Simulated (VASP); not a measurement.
# H6C3O2 in VASP: single point with r2SCAN+D3(BJ)

Aim: the single point of H6C3O2 with r2SCAN+D3(BJ).

Program: VASP 6.6.1. These are calculated values, not measurements. Logs are shortened: lines on timing, memory, paths and dates and some standing lists are left out, and cuts for length are marked.

### Step 1. The cell of the first run

The cell holds a disordered packing, 33 atoms: a = 7.577 Å, b = 7.577 Å, c = 7.577 Å, α = 90.00°, β = 90.00°, γ = 90.00°.

### Step 2. Single point, r2SCAN+D3(BJ)

POSCAR

```
H6C3O2
1.0
    7.5769850000      0.0000000000      0.0000000000
    0.0000000000      7.5769850000      0.0000000000
    0.0000000000      0.0000000000      7.5769850000
O C H
6 9 18
Direct
    0.9387507036      0.0319388253      0.7889021821
    0.7815509731      0.2762312450      0.8990779314
    0.4244036381      0.1616738056      0.2405574249
    0.6159178090     -0.0525934788      0.1721265121
    0.3771420954      0.7358467781      1.0892195247
    0.2459685482      0.9906842893      0.9956862789
    0.7942077225      0.1302760927      0.8309241737
    0.5708207156      0.0843871276      0.2525542812
    0.2614364421      0.8288521094      1.0020476482
    1.0442016185      0.5395681792      0.2968067114
    0.9025489690      0.4344340130      0.2847174701
    0.3417058368      0.3568041906      0.8095172420
    0.1747000951      0.3856943098      0.7427888533
    0.5461407143      0.7566598060      0.6322831575
    0.4162077660      0.8483453511      0.5634167152
    1.0528198221      0.0868287320      0.8088705468
    0.6698442718      0.0620431478      0.7936402144
    0.3613574529      0.1026397703      0.1414150879
    0.6672310952      0.1318598361      0.3423657299
    0.4687220577      0.8227414994      1.1252892806
    0.1469053984      0.7570029504      0.9343426178
    1.0347519495      0.6800066253      0.3330216438
    1.1681955290      0.4844539088      0.2537420887
    0.7723916571      0.4804021652      0.3061375996
    0.9094778464      0.2938503904      0.2474467087
    0.4442400242      0.2923986256      0.7307128099
    0.3833318926      0.3900364063      0.9400968855
    0.1511155163      0.3382216013      0.6107838408
    0.0677710197      0.4451770724      0.8166176916
    0.6354770400      0.8003447281      0.7403604468
    0.5745821062      0.6240476918      0.5936134228
    0.3775776249      0.9798884385      0.6036569955
    0.3348561466      0.7957650701      0.4643535654
```

INCAR.step1

```
PREC = Accurate ; ENCUT = 580
ISMEAR = -1 ; SIGMA = 0.02
LREAL = Auto ; LASPH = True
NELM = 120 ; NBANDS = 67
GGA = PE ; ALGO = Normal
EDIFF = 1E-5 ; LWAVE = True
LCHARG = False ; GGA_COMPAT = False
```

INCAR.step2

```
PREC = Accurate ; ENCUT = 580
EDIFF = 1E-6 ; ISMEAR = -1
SIGMA = 0.02 ; LREAL = Auto
LASPH = True ; NELM = 120
ALGO = Normal ; ISIF = 2
LWAVE = False ; LCHARG = False
METAGGA = R2SCAN ; LMIXTAU = True
IVDW = 12 ; VDW_S6 = 1.0
VDW_S8 = 0.78981345 ; VDW_A1 = 0.49484001
VDW_A2 = 5.73083694 ; NBANDS = 67
ISTART = 1 ; GGA_COMPAT = False
```

KPOINTS

```
Automatic mesh
0
Gamma
  1 1 1
```

Potentials or basis: VASP PAW PBE potentials, release 64 (O, C, H).

Run with:

```console
cat potpaw_PBE.64/O/POTCAR potpaw_PBE.64/C/POTCAR potpaw_PBE.64/H/POTCAR > POTCAR
cp INCAR.step1 INCAR
mpirun -np 1 vasp_gam > vasp.out
cp INCAR.step2 INCAR
mpirun -np 1 vasp_gam > vasp.out
```

OUTCAR:

```text
PREC = Accurate
   ENCUT = 580
   EDIFF = 1E-6
   ISMEAR = -1
   LREAL = Auto
   LASPH = True
   NELM = 120
   ISIF = 2
   METAGGA = R2SCAN
   IVDW = 12
   ISTART = 1
 IVDW          = 12

 ion  position               nearest neighbor table
   1  0.939  0.032  0.789-  16 0.97   7 1.36
   2  0.782  0.276  0.899-   7 1.22
   3  0.424  0.162  0.241-  18 1.00   8 1.26
   4  0.616  0.947  0.172-   8 1.25
   5  0.377  0.736  0.089-  20 0.99   9 1.30
   6  0.246  0.991  0.996-   9 1.23
   7  0.794  0.130  0.831-  17 1.11   2 1.22   1 1.36
   8  0.571  0.084  0.253-  19 1.06   4 1.25   3 1.26
   9  0.261  0.829  0.002-  21 1.15   6 1.23   5 1.30
  10  0.044  0.540  0.297-  23 1.08  22 1.10  11 1.34
  11  0.903  0.434  0.285-  24 1.06  25 1.10  10 1.34
  12  0.342  0.357  0.810-  27 1.07  26 1.09  13 1.38
  13  0.175  0.386  0.743-  28 1.08  29 1.08  12 1.38
  14  0.546  0.757  0.632-  31 1.07  30 1.11  15 1.31
  15  0.416  0.848  0.563-  33 1.05  32 1.08  14 1.31
  16  0.053  0.087  0.809-   1 0.97
  17  0.670  0.062  0.794-   7 1.11
  18  0.361  0.103  0.141-   3 1.00
  19  0.667  0.132  0.342-   8 1.06
  20  0.469  0.823  0.125-   5 0.99
  21  0.147  0.757  0.934-   9 1.15
[... 10 lines left out ...]
  32  0.378  0.980  0.604-  15 1.08
  33  0.335  0.796  0.464-  15 1.05

  LATTYP: Found a simple cubic cell.
 ALAT       =     7.5769850000

  Lattice vectors:

 A1 = (   7.5769850000,   0.0000000000,   0.0000000000)
 A2 = (   0.0000000000,   7.5769850000,   0.0000000000)
 A3 = (   0.0000000000,   0.0000000000,   7.5769850000)

Analysis of symmetry for initial positions (statically):
=====================================================================
 Subroutine PRICEL returns:
 Original cell was already a primitive cell.

 Routine SETGRP: Setting up the symmetry group for a
 simple cubic supercell.

 Subroutine GETGRP returns: Found  1 space group operations
 (whereof  1 operations were pure point group operations)
 out of a pool of 48 trial point group operations.

The static configuration has the point symmetry C_1 .

Analysis of symmetry for dynamics (positions and initial velocities):
=====================================================================
 Subroutine PRICEL returns:
 Original cell was already a primitive cell.

 Routine SETGRP: Setting up the symmetry group for a
 simple cubic supercell.

 Subroutine GETGRP returns: Found  1 space group operations
 (whereof  1 operations were pure point group operations)
 out of a pool of 48 trial point group operations.

The dynamic configuration has the point symmetry C_1 .

 Subroutine INISYM returns: Found  1 space group operations
 (whereof  1 operations are pure point group operations),
 and found     1 'primitive' translations

----------------------------------------------------------------------------------------

                                     Primitive cell

  volume of cell :     435.0000

  direct lattice vectors                    reciprocal lattice vectors
     7.576985000  0.000000000  0.000000000     0.131978617  0.000000000  0.000000000
     0.000000000  7.576985000  0.000000000     0.000000000  0.131978617  0.000000000
     0.000000000  0.000000000  7.576985000     0.000000000  0.000000000  0.131978617

  length of vectors
     7.576985000  7.576985000  7.576985000     0.131978617  0.131978617  0.131978617

  position of ions in fractional coordinates (direct lattice)
     0.938750704  0.031938825  0.788902182
     0.781550973  0.276231245  0.899077931
     0.424403638  0.161673806  0.240557425
     0.615917809  0.947406521  0.172126512
     0.377142095  0.735846778  0.089219525
     0.245968548  0.990684289  0.995686279
[... 25 lines left out ...]
     0.377577625  0.979888438  0.603656996
     0.334856147  0.795765070  0.464353565

  ion indices of the primitive-cell ions
   primitive index   ion index
                 1           1
                 2           2
                 3           3
                 4           4
                 5           5
                 6           6
[... 25 lines left out ...]
                32          32
                33          33

----------------------------------------------------------------------------------------

 KPOINTS: Automatic mesh

Automatic generation of k-mesh.
 Grid dimensions read from file:
 generate k-points for:    1    1    1

 Generating k-lattice:

  Cartesian coordinates                     Fractional coordinates (reciprocal lattice)
     0.131978617  0.000000000  0.000000000     1.000000000  0.000000000  0.000000000
     0.000000000  0.131978617  0.000000000     0.000000000  1.000000000  0.000000000
     0.000000000  0.000000000  0.131978617     0.000000000  0.000000000  1.000000000

  Length of vectors
     0.131978617  0.131978617  0.131978617

  Shift w.r.t. Gamma in fractional coordinates (k-lattice)
     0.000000000  0.000000000  0.000000000

 Subroutine IBZKPT returns following result:
 ===========================================

 Found      1 irreducible k-points:

 Following reciprocal coordinates:
            Coordinates               Weight
  0.000000  0.000000  0.000000      1.000000
   k-points           NKPTS =      1   k-points in BZ     NKDIM =      1   number of bands    NBANDS=     67
   number of dos      NEDOS =    301   number of ions     NIONS =     33
   total plane-waves  NPLWV = 216000
   dimension x,y,z NGX =    60 NGY =   60 NGZ =   60
   dimension x,y,z NGXF=   120 NGYF=  120 NGZF=  120
   ions per type =               6   9  18
   NGX,Y,Z   is equivalent  to a cutoff of  13.16, 13.16, 13.16 a.u.
   NGXF,Y,Z  is equivalent  to a cutoff of  26.33, 26.33, 26.33 a.u.
 SYSTEM =  unknown system
   PREC   = accura    normal or accurate (medium, high low for compatibility)
   ISTART =      1    job   : 0-new  1-cont  2-samecut
   ICHARG =      0    charge: 1-file 2-atom 10-const
   ISPIN  =      1    spin polarized calculation?
   LNONCOLLINEAR =      F non collinear calculations
   LSORBIT =      F    spin-orbit coupling
   LASPH  =      T    aspherical Exc in radial PAW
   ENCUT  =  580.0 eV  42.63 Ry    6.53 a.u.  14.88 14.88 14.88*2*pi/ulx,y,z
   NELM   =    120;   NELMIN=  2; NELMDL=  0     # of ELM steps
   EDIFF  = 0.1E-05   stopping-criterion for ELM
   LREAL  =      T    real-space projection
   EDIFFG = 0.1E-04   stopping-criterion for IOM
   NSW    =      0    number of steps for IOM
   IBRION =     -1    ionic relax: 0-MD 1-quasi-New 2-CG
   NFREE  =      0    steps in history (QN), initial steepest desc. (CG)
   ISIF   =      2    stress and relaxation
   ISYM   =      2    0-nonsym 1-usesym 2-fastsym
   POTIM  = 0.5000    time-step for ionic-motion
   TEBEG  =    0.0;   TEEND  =   0.0 temperature during run
   PSTRESS=    0.0 pullay stress
   NELECT =      90.0000    total number of electrons
   NUPDOWN=      -1.0000    fix difference up-down
   EMIN   =  10.00;   EMAX   =-10.00  energy-range for DOS
   EFERMI =   0.00;   METHOD = LEGACY
   ISMEAR =    -1;   SIGMA  =   0.02  broadening in eV -4-tet -1-fermi 0-gaus
   EFERMI_NEDOS =   21; number of points for ismear=-14 and -15
   IALGO  =     38    algorithm
   IMIX   =      4    mixing-type and parameters
     AMIX     =   0.40;   BMIX     =  1.00
     AMIX_MAG =   1.60;   BMIX_MAG =  1.00
  volume/ion in A,a.u.               =      13.18        88.96
  Fermi-wavevector in a.u.,A,eV,Ry     =   0.968261  1.829749 12.755869  0.937530
  Thomas-Fermi vector in A             =   2.098216
   LORBIT       =      0    0 simple, 1 ext, 2 COOP (PROOUT), +10 PAW based schemes
   METAGGA = R2SCAN    functional components
   LHFCALC =     F    Hartree Fock is set to
   AEXX    =    0.0000 exact exchange contribution
   IVDW    =    12    specifies the selected vdW correction
   LEPSILON=     F    determine dielectric tensor
   LRPA    =     F    only Hartree local field effects (RPA)
 non-spin polarized calculation
  energy-cutoff  :      580.00
  volume of cell :      435.00
 maximum number of plane-waves:      6903
 NGX is ok and might be reduce to    60

 number of electron      90.0000000 magnetization

 Free energy of the ion-electron system (eV)
  ---------------------------------------------------
  ext. energy  EPLUGINS =         0.00000000
  ---------------------------------------------------
  free energy    TOTEN  =      -199.06551813 eV

  energy without entropy =     -199.06551813  energy(sigma->0) =     -199.06551813

 E-fermi :  -3.0418     XC(G=0):  -6.4844

 val. band max:       -3.5333606525   @ k =   0.0000   0.0000   0.0000
 cond. band min:       1.3254495609   @ k =   0.0000   0.0000   0.0000
 fundamental gap:      4.8588102134
 Fermi energy:        -3.0417764811

 k-point     1 :       0.0000    0.0000    0.0000
  band No.  band energies     occupation
      1     -27.5664      2.00000
      2     -26.7736      2.00000
      3     -25.8916      2.00000
      4     -24.6523      2.00000
      5     -24.2131      2.00000
      6     -23.9770      2.00000
[... 49 lines left out ...]
     56       4.6527      0.00000
     57       4.7987      0.00000
 [bands above 57 left out]

------------------------ aborting loop because EDIFF is reached ----------------------------------------

 Edisp (eV)   -0.66071

 E8    (eV) :    -0.1107

  FORCE on cell =-STRESS in cart. coord.  units (eV):
  Direction    XX          YY          ZZ          XY          YZ          ZX
  --------------------------------------------------------------------------------------
  -------------------------------------------------------------------------------------
  Total      -1.98604    -1.14637     0.33922     2.90640     0.99163     1.38847
  in kB      -7.31491    -4.22227     1.24939    10.70477     3.65232     5.11396
  external pressure =       -3.43 kB  Pullay stress =        0.00 kB

 VOLUME and BASIS-vectors are now :
 -----------------------------------------------------------------------------
  energy-cutoff  :      580.00
  volume of cell :      435.00
      direct lattice vectors                 reciprocal lattice vectors
     7.576985000  0.000000000  0.000000000     0.131978617  0.000000000  0.000000000
     0.000000000  7.576985000  0.000000000     0.000000000  0.131978617  0.000000000
     0.000000000  0.000000000  7.576985000     0.000000000  0.000000000  0.131978617

 POSITION                                       TOTAL-FORCE (eV/Angst)
 -----------------------------------------------------------------------------------
      7.11290      0.24200      5.97750        -1.388570      0.364180     -0.088082
      5.92180      2.09300      6.81230         0.944159     -1.018417     -0.435544
      3.21570      1.22500      1.82270        -1.567520      1.343190     -0.081449
      4.66680      7.17849      1.30420        -0.392605      0.764145      0.093935
      2.85760      5.57550      0.67602        -0.992795     -0.112532     -0.839006
      1.86370      7.50640      7.54430         1.052403      0.580308      0.388695
[... 25 lines left out ...]
      2.86090      7.42460      4.57390         0.236755      0.181332      0.239962
      2.53720      6.02950      3.51840        -0.692499     -0.683330     -1.018998
 -----------------------------------------------------------------------------------
    total drift:                               -0.003210     -0.002376      0.002972

  FREE ENERGIE OF THE ION-ELECTRON SYSTEM (eV)
  ---------------------------------------------------
  free  energy   TOTEN  =      -199.7262238992 eV

  energy  without entropy=     -199.7262238992  energy(sigma->0) =     -199.72622390
```

Wall time 5.7 min (1 thread of Intel Xeon 8481C, shared host); peak memory 0.54 GiB.

Results:

| Quantity | Value |
| --- | --- |
| Free energy | -199.7262 eV |
| Pressure | -0.3 GPa |
| Largest force | 3.858 eV/Å |
| Band gap on the k mesh | 4.86 eV |
| Dispersion energy per atom | -0.020 eV |

Forces in eV/Å, atoms in the order of the input:
```
O   -1.389  0.364 -0.088
O    0.944 -1.018 -0.436
O   -1.568  1.343 -0.081
O   -0.393  0.764  0.094
O   -0.993 -0.113 -0.839
O    1.052  0.580  0.389
C   -0.443  0.492  0.137
C    2.680 -2.751 -0.371
C   -2.772 -0.954 -0.803
C   -0.892 -0.410 -0.397
C    0.976 -0.285 -0.128
C   -2.149  0.055 -1.293
C    2.814 -0.716  0.945
C    1.112  0.057  1.292
C    0.000  0.855  0.591
H    0.096  0.468  0.546
H    0.715 -0.287 -0.033
H   -0.962 -0.164 -0.530
H    0.378  1.044  0.922
H    1.180  0.354  0.476
H    1.486 -0.132  0.621
H    0.042 -0.571 -0.158
H    0.476  0.212  0.314
H   -0.925  0.467  0.351
H    0.326  0.643 -0.012
H   -0.349  0.162  0.017
H   -0.022  0.381  0.530
H   -0.312  0.183 -0.273
H    0.054 -0.017  0.042
H   -0.683  0.039 -0.636
H   -0.023 -0.542 -0.410
H    0.237  0.181  0.240
H   -0.692 -0.683 -1.019
```

Stress tensor (GPa, compression positive):
```
-0.73  1.07  0.51
 1.07 -0.42  0.37
 0.51  0.37  0.12
```

Caveat: the k points lie up to 0.83 Å⁻¹ apart; the PAW data sets were made with another functional, which shifts forces and pressure a little.
